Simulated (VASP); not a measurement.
# LiTc12 (a cell with a defect) in VASP: relaxation of the atoms with PBE+D3(BJ)

Aim: the relaxation of the atoms of LiTc12 (a cell with a defect) with PBE+D3(BJ).

Everything below comes from runs of VASP 6.6.1. Logs are shortened: lines on timing, memory, paths and dates and some standing lists are left out, and cuts for length are marked.

## 1. The cell of the first run

The cell holds a defect, 13 atoms: a = 5.480 Å, b = 8.220 Å, c = 4.395 Å, α = 90.00°, β = 90.00°, γ = 120.00°.

## 2. Relaxation of the atoms, PBE+D3(BJ)

File INCAR:

```
SYSTEM = LiTc12
ALGO = Normal
EDIFF = 1E-6
EDIFFG = -0.03
ENCUT = 520
GGA = PE
IBRION = 2
ISIF = 2
ISMEAR = 0
IVDW = 12
KPAR = 4
LASPH = .True.
LCHARG = .False.
LREAL = .False.
LWAVE = .False.
NELM = 100
NSW = 80
PREC = Accurate
SIGMA = 0.05
```

File KPOINTS:

```
k-points
0
Gamma
  4 3 4
  0 0 0
```

File POSCAR:

```
LiTc12
1.0
    5.4800000000      0.0000000000      0.0000000000
   -4.1100000000      7.1187290000      0.0000000000
    0.0000000000      0.0000000000      4.3949600000
Tc Li
12 1
Direct
    0.0000000000      0.0000000000      0.0000000000
    0.1666667000      0.2222222000      0.5000000000
    0.0000000000      0.3333333000      0.0000000000
    0.1666667000      0.5555556000      0.5000000000
    0.0000000000      0.6666667000      0.0000000000
    0.1666667000      0.8888889000      0.5000000000
    0.5000000000      0.0000000000      0.0000000000
    0.6666667000      0.2222222000      0.5000000000
    0.5000000000      0.3333333000      0.0000000000
    0.6666667000      0.5555556000      0.5000000000
    0.5000000000      0.6666667000      0.0000000000
    0.6666667000      0.8888889000      0.5000000000
    0.8268686000      0.4385425000      0.7442893000
```

Potentials or basis: VASP PAW PBE potentials, release 64 (Tc_pv, Li_sv).

Launch:

```sh
> cat potpaw_PBE.64/Tc_pv/POTCAR potpaw_PBE.64/Li_sv/POTCAR > POTCAR
> mpirun -np 4 vasp_std > vasp.out
```

OUTCAR:

```text
SYSTEM = LiTc12
   EDIFF = 1E-6
   EDIFFG = -0.03
   ENCUT = 520
   GGA = PE
   IBRION = 2
   ISIF = 2
   ISMEAR = 0
   IVDW = 12
   LASPH = .True.
   LREAL = .False.
   NELM = 100
   NSW = 80
   PREC = Accurate
 IVDW          = 12

 ion  position               nearest neighbor table
   1  0.000  0.000  0.000-  12 2.71  12 2.71   2 2.71   2 2.71   6 2.71   6 2.71   5 2.74   3 2.74
                             9 2.74  11 2.74   7 2.74   7 2.74
   2  0.167  0.222  0.500-   9 2.71   9 2.71   1 2.71   1 2.71   3 2.71   3 2.71   6 2.74  12 2.74
                             8 2.74   8 2.74  10 2.74   4 2.74
   3  0.000  0.333  0.000-  13 1.93   8 2.71   8 2.71   2 2.71   2 2.71   4 2.71   4 2.71   1 2.74
                             7 2.74   9 2.74   9 2.74  11 2.74   5 2.74
   4  0.167  0.556  0.500-  13 1.94  11 2.71  11 2.71   5 2.71   5 2.71   3 2.71   3 2.71   6 2.74
                            12 2.74  10 2.74  10 2.74   8 2.74   2 2.74
   5  0.000  0.667  0.000-  13 1.97  10 2.71  10 2.71   6 2.71   6 2.71   4 2.71   4 2.71   1 2.74
                             7 2.74  11 2.74  11 2.74   9 2.74   3 2.74
   6  0.167  0.889  0.500-   7 2.71   7 2.71   5 2.71   5 2.71   1 2.71   1 2.71   4 2.74   2 2.74
                             8 2.74  10 2.74  12 2.74  12 2.74
   7  0.500  0.000  0.000-   6 2.71   6 2.71   8 2.71   8 2.71  12 2.71  12 2.71   9 2.74  11 2.74
                             3 2.74   5 2.74   1 2.74   1 2.74
   8  0.667  0.222  0.500-  13 1.88   3 2.71   3 2.71   7 2.71   7 2.71   9 2.71   9 2.71  12 2.74
                             6 2.74   2 2.74   2 2.74   4 2.74  10 2.74
   9  0.500  0.333  0.000-  13 1.92   2 2.71   2 2.71   8 2.71   8 2.71  10 2.71  10 2.71   7 2.74
                             1 2.74   3 2.74   3 2.74   5 2.74  11 2.74
  10  0.667  0.556  0.500-  13 1.92   5 2.71   5 2.71  11 2.71  11 2.71   9 2.71   9 2.71  12 2.74
                             6 2.74   4 2.74   4 2.74   2 2.74   8 2.74
  11  0.500  0.667  0.000-   4 2.71   4 2.71  12 2.71  12 2.71  10 2.71  10 2.71   7 2.74   1 2.74
                             5 2.74   5 2.74   3 2.74   9 2.74
  12  0.667  0.889  0.500-   1 2.71   1 2.71  11 2.71  11 2.71   7 2.71   7 2.71   8 2.74  10 2.74
                             2 2.74   4 2.74   6 2.74   6 2.74
  13  0.827  0.439  0.744-   8 1.88   9 1.92  10 1.92   3 1.93   4 1.94   5 1.97

  LATTYP: Found a simple monoclinic cell.
 ALAT       =     5.4800000000
 B/A-ratio  =     0.8020000000
 C/A-ratio  =     1.3228756879
 COS(beta)  =    -0.1889822319

  Lattice vectors:

 A1 = (   5.4800000000,   0.0000000000,   0.0000000000)
 A2 = (   0.0000000000,   0.0000000000,   4.3949600000)
 A3 = (  -1.3700000000,  -7.1187290000,   0.0000000000)

Analysis of symmetry for initial positions (statically):
=====================================================================
 Subroutine PRICEL returns:
 Original cell was already a primitive cell.

 Routine SETGRP: Setting up the symmetry group for a
 simple monoclinic supercell.

 Subroutine GETGRP returns: Found  1 space group operations
 (whereof  1 operations were pure point group operations)
 out of a pool of  4 trial point group operations.

The static configuration has the point symmetry C_1 .

Analysis of symmetry for dynamics (positions and initial velocities):
=====================================================================
 Subroutine PRICEL returns:
 Original cell was already a primitive cell.

 Routine SETGRP: Setting up the symmetry group for a
 simple monoclinic supercell.

 Subroutine GETGRP returns: Found  1 space group operations
 (whereof  1 operations were pure point group operations)
 out of a pool of  4 trial point group operations.

The dynamic configuration has the point symmetry C_1 .

 Subroutine INISYM returns: Found  1 space group operations
 (whereof  1 operations are pure point group operations),
 and found     1 'primitive' translations

----------------------------------------------------------------------------------------

                                     Primitive cell

  volume of cell :     171.4502

  direct lattice vectors                    reciprocal lattice vectors
     5.480000000  0.000000000  0.000000000     0.182481752  0.105355886  0.000000000
    -4.110000000  7.118729000  0.000000000     0.000000000  0.140474514  0.000000000
     0.000000000  0.000000000  4.394960000     0.000000000  0.000000000  0.227533356

  length of vectors
     5.480000000  8.220000157  4.394960000     0.210711776  0.140474514  0.227533356

  position of ions in fractional coordinates (direct lattice)
     0.000000000  0.000000000  0.000000000
     0.166666700  0.222222200  0.500000000
     0.000000000  0.333333300  0.000000000
     0.166666700  0.555555600  0.500000000
     0.000000000  0.666666700  0.000000000
     0.166666700  0.888888900  0.500000000
     0.500000000  0.000000000  0.000000000
     0.666666700  0.222222200  0.500000000
     0.500000000  0.333333300  0.000000000
     0.666666700  0.555555600  0.500000000
     0.500000000  0.666666700  0.000000000
     0.666666700  0.888888900  0.500000000
     0.826868600  0.438542500  0.744289300

  ion indices of the primitive-cell ions
   primitive index   ion index
                 1           1
                 2           2
                 3           3
                 4           4
                 5           5
                 6           6
                 7           7
                 8           8
                 9           9
                10          10
                11          11
                12          12
                13          13

----------------------------------------------------------------------------------------

 KPOINTS: k-points

Automatic generation of k-mesh.
 Grid dimensions read from file:
 generate k-points for:    4    3    4

 Generating k-lattice:

  Cartesian coordinates                     Fractional coordinates (reciprocal lattice)
     0.045620438  0.026338971  0.000000000     0.250000000  0.000000000  0.000000000
     0.000000000  0.046824838  0.000000000     0.000000000  0.333333333  0.000000000
     0.000000000  0.000000000  0.056883339     0.000000000  0.000000000  0.250000000

  Length of vectors
     0.052677944  0.046824838  0.056883339

  Shift w.r.t. Gamma in fractional coordinates (k-lattice)
     0.000000000  0.000000000  0.000000000

 Subroutine IBZKPT returns following result:
 ===========================================

 Found     26 irreducible k-points:

 Following reciprocal coordinates:
            Coordinates               Weight
  0.000000  0.000000  0.000000      1.000000
  0.250000  0.000000  0.000000      2.000000
  0.500000  0.000000  0.000000      1.000000
  0.000000  0.333333  0.000000      2.000000
  0.250000  0.333333  0.000000      2.000000
  0.500000  0.333333  0.000000      2.000000
[... 16 lines left out ...]
  0.000000  0.333333  0.500000      2.000000
  0.250000  0.333333  0.500000      2.000000
 [... further k-points ...]
   k-points           NKPTS =     26   k-points in BZ     NKDIM =     26   number of bands    NBANDS=     95
   number of dos      NEDOS =    301   number of ions     NIONS =     13
   total plane-waves  NPLWV =  96768
   dimension x,y,z NGX =    42 NGY =   64 NGZ =   36
   dimension x,y,z NGXF=    84 NGYF=  128 NGZF=   72
   ions per type =              12   1
   NGX,Y,Z   is equivalent  to a cutoff of  12.74, 12.94, 13.62 a.u.
   NGXF,Y,Z  is equivalent  to a cutoff of  25.48, 25.89, 27.24 a.u.
 SYSTEM =  LiTc12
   PREC   = accura    normal or accurate (medium, high low for compatibility)
   ISTART =      0    job   : 0-new  1-cont  2-samecut
   ICHARG =      2    charge: 1-file 2-atom 10-const
   ISPIN  =      1    spin polarized calculation?
   LNONCOLLINEAR =      F non collinear calculations
   LSORBIT =      F    spin-orbit coupling
   LASPH  =      T    aspherical Exc in radial PAW
   ENCUT  =  520.0 eV  38.22 Ry    6.18 a.u.  10.19 15.28  8.17*2*pi/ulx,y,z
   NELM   =    100;   NELMIN=  2; NELMDL= -5     # of ELM steps
   EDIFF  = 0.1E-05   stopping-criterion for ELM
   LREAL  =      F    real-space projection
   EDIFFG = -.3E-01   stopping-criterion for IOM
   NSW    =     80    number of steps for IOM
   IBRION =      2    ionic relax: 0-MD 1-quasi-New 2-CG
   NFREE  =      1    steps in history (QN), initial steepest desc. (CG)
   ISIF   =      2    stress and relaxation
   ISYM   =      2    0-nonsym 1-usesym 2-fastsym
   POTIM  = 0.5000    time-step for ionic-motion
   TEBEG  =    0.0;   TEEND  =   0.0 temperature during run
   PSTRESS=    0.0 pullay stress
   NELECT =     159.0000    total number of electrons
   NUPDOWN=      -1.0000    fix difference up-down
   EMIN   =  10.00;   EMAX   =-10.00  energy-range for DOS
   EFERMI =   0.00;   METHOD = LEGACY
   ISMEAR =     0;   SIGMA  =   0.05  broadening in eV -4-tet -1-fermi 0-gaus
   EFERMI_NEDOS =   21; number of points for ismear=-14 and -15
   IALGO  =     38    algorithm
   IMIX   =      4    mixing-type and parameters
     AMIX     =   0.40;   BMIX     =  1.00
     AMIX_MAG =   1.60;   BMIX_MAG =  1.00
  volume/ion in A,a.u.               =      13.19        89.00
  Fermi-wavevector in a.u.,A,eV,Ry     =   1.596472  3.016894 34.677466  2.548722
  Thomas-Fermi vector in A             =   2.694229
   LORBIT       =      0    0 simple, 1 ext, 2 COOP (PROOUT), +10 PAW based schemes
   GGA     = PE    functional components
   LHFCALC =     F    Hartree Fock is set to
   AEXX    =    0.0000 exact exchange contribution
   IVDW    =    12    specifies the selected vdW correction
   LEPSILON=     F    determine dielectric tensor
   LRPA    =     F    only Hartree local field effects (RPA)
 conjugate gradient relaxation of ions
 non-spin polarized calculation
 Gauss-broadening in eV      SIGMA  =   0.05
  energy-cutoff  :      520.00
  volume of cell :      171.45
 maximum number of plane-waves:      4640
 NGX is ok and might be reduce to    42

--------------------------------------- Ionic step        1  -------------------------------------------

 number of electron     159.0000005 magnetization

 Free energy of the ion-electron system (eV)
  ---------------------------------------------------
  ext. energy  EPLUGINS =         0.00000000
  ---------------------------------------------------
  free energy    TOTEN  =      -119.46211369 eV

  energy without entropy =     -119.45226793  energy(sigma->0) =     -119.45719081

------------------------ aborting loop because EDIFF is reached ----------------------------------------

 Edisp (eV)   -8.40692

 E8    (eV) :    -3.8901

  FORCE on cell =-STRESS in cart. coord.  units (eV):
  Direction    XX          YY          ZZ          XY          YZ          ZX
  --------------------------------------------------------------------------------------
  -------------------------------------------------------------------------------------
  Total      12.75560    13.96787     7.37354    -0.21348     0.13218     0.12490
  in kB     119.19929   130.52774    68.90469    -1.99494     1.23525     1.16714
  external pressure =      106.21 kB  Pullay stress =        0.00 kB
[... 130 lines left out ...]
  FREE ENERGIE OF THE ION-ELECTRON SYSTEM (eV)
  ---------------------------------------------------
  free  energy   TOTEN  =      -129.9928834584 eV

  energy  without entropy=     -129.9826481636  energy(sigma->0) =     -129.98776581

[... ionic steps 4 to 9 ...]

--------------------------------------- Ionic step       10  -------------------------------------------

 number of electron     159.0000004 magnetization

------------------------ aborting loop because EDIFF is reached ----------------------------------------

 Edisp (eV)   -8.40879

 E8    (eV) :    -3.8911
[... 91 lines left out ...]
  energy  without entropy=     -130.1753639974  energy(sigma->0) =     -130.17969818

--------------------------------------- Ionic step       12  -------------------------------------------

 number of electron     159.0000004 magnetization

 Free energy of the ion-electron system (eV)
  ---------------------------------------------------
  ext. energy  EPLUGINS =         0.00000000
  ---------------------------------------------------
  free energy    TOTEN  =      -121.77554783 eV

  energy without entropy =     -121.76674474  energy(sigma->0) =     -121.77114629

 E-fermi :  13.0648     XC(G=0): -13.8873

 val. band max:       13.0569160076   @ k =   0.5000   0.0000   0.0000
 cond. band min:      13.0654651559   @ k =   0.2500   0.3333   0.5000
 fundamental gap:      0.0085491483
 Fermi energy:        13.0647651215

 k-point     1 :       0.0000    0.0000    0.0000
  band No.  band energies     occupation
      1     -32.3807      2.00000
      2     -26.5039      2.00000
      3     -26.3442      2.00000
      4     -26.2736      2.00000
      5     -26.2311      2.00000
      6     -26.2279      2.00000
[... 2245 lines left out ...]
     90      15.0904      0.00000
     91      15.3769      0.00000

 [... further k-points ...]

 [bands above 91 left out]

------------------------ aborting loop because EDIFF is reached ----------------------------------------

 Edisp (eV)   -8.40878

 E8    (eV) :    -3.8911

  FORCE on cell =-STRESS in cart. coord.  units (eV):
  Direction    XX          YY          ZZ          XY          YZ          ZX
  --------------------------------------------------------------------------------------
  -------------------------------------------------------------------------------------
  Total      13.50751    13.42022    12.86347    -0.68641    -0.54837     0.41067
  in kB     126.22578   125.41005   120.20724    -6.41440    -5.12442     3.83765
  external pressure =      123.95 kB  Pullay stress =        0.00 kB
[... 28 lines left out ...]
  FREE ENERGIE OF THE ION-ELECTRON SYSTEM (eV)
  ---------------------------------------------------
  free  energy   TOTEN  =      -130.1843316903 eV

  energy  without entropy=     -130.1755286051  energy(sigma->0) =     -130.17993015

 reached required accuracy - stopping structural energy minimisation
```

Run time: 31 min. Hardware: 4 MPI ranks of Intel Xeon Platinum 8488C (Sapphire Rapids), shared host; peak memory 0.5 GiB.

What came out:

```
Free energy                  : -130.1843 eV
Energy gained by relaxing    : 178.1 meV/atom
Ionic steps                  : 12
Largest force after relaxing : 0.024 eV/Å
Band gap on the k mesh       : zero (an odd number of electrons rules out a gap without spin polarisation)
Dispersion energy per atom   : -0.647 eV
```

Forces in eV/Å, atoms in the order of the input:
```
Tc   0.003 -0.002 -0.003
Tc  -0.009  0.008 -0.001
Tc  -0.015  0.006 -0.003
Tc   0.009  0.003  0.003
Tc   0.004 -0.004  0.003
Tc   0.011  0.000 -0.002
Tc  -0.009  0.003  0.008
Tc  -0.004  0.006  0.010
Tc   0.011 -0.004 -0.021
Tc   0.001 -0.012 -0.007
Tc   0.006 -0.019  0.005
Tc  -0.011 -0.001 -0.006
Li   0.002  0.017  0.014
```

The path:
```
step  energy change (eV)  largest force (eV/Å)  pressure (GPa)
   1              0.0000                4.8805           10.62
   2             -2.0782                1.2244           13.34
   3             -2.1238                0.9064           11.97
   4             -2.2762                0.4064           12.57
   5             -2.2782                0.5471           12.72
   6             -2.3051                0.1837           12.50
   7             -2.3069                0.2248           12.45
   8             -2.3135                0.0873           12.35
   9             -2.3138                0.0854           12.33
  10             -2.3149                0.0392           12.39
  11             -2.3150                0.0618           12.41
  12             -2.3153                0.0239           12.39
```

Final structure:
```
CELL_PARAMETERS angstrom
5.48000 0.00000 0.00000
-4.11000 7.11873 0.00000
0.00000 0.00000 4.39496
ATOMIC_POSITIONS crystal
Tc 0.99430 0.99622 0.01205
Tc 0.16596 0.22168 0.51108
Tc 0.01145 0.32446 0.03558
Tc 0.19197 0.56570 0.46667
Tc 0.01692 0.68750 0.02106
Tc 0.15970 0.88573 0.50080
Tc 0.50605 0.00228 0.99789
Tc 0.64840 0.19978 0.47634
Tc 0.47343 0.32266 0.03374
Tc 0.65501 0.56428 0.46383
Tc 0.50043 0.66688 0.98842
Tc 0.67197 0.89194 0.48785
Li 0.83130 0.44277 0.74896
```

Levels at points of the mesh, in eV from the Fermi level:
```tsv
k point	band 76	band 77	band 78	band 79	band 80	band 81	band 82	band 83
(0.00, 0.00, 0.00)	-0.73	-0.68	-0.63	-0.42	-0.13	-0.05	1.12	1.15
(0.50, 0.00, 0.00)	-0.55	-0.47	-0.42	-0.33	-0.01	0.01	0.25	0.32
(0.00, 0.00, 0.50)	-0.20	-0.07	0.11	0.12	0.18	0.27	0.53	0.66
(0.50, 0.00, 0.50)	-0.73	-0.63	-0.43	-0.41	-0.20	-0.07	0.01	0.14
```

Caveat: the cutoff is under 1.25 times the usual one of these potentials, so pressure, stress and relaxed cells hold a basis-set (Pulay) error.
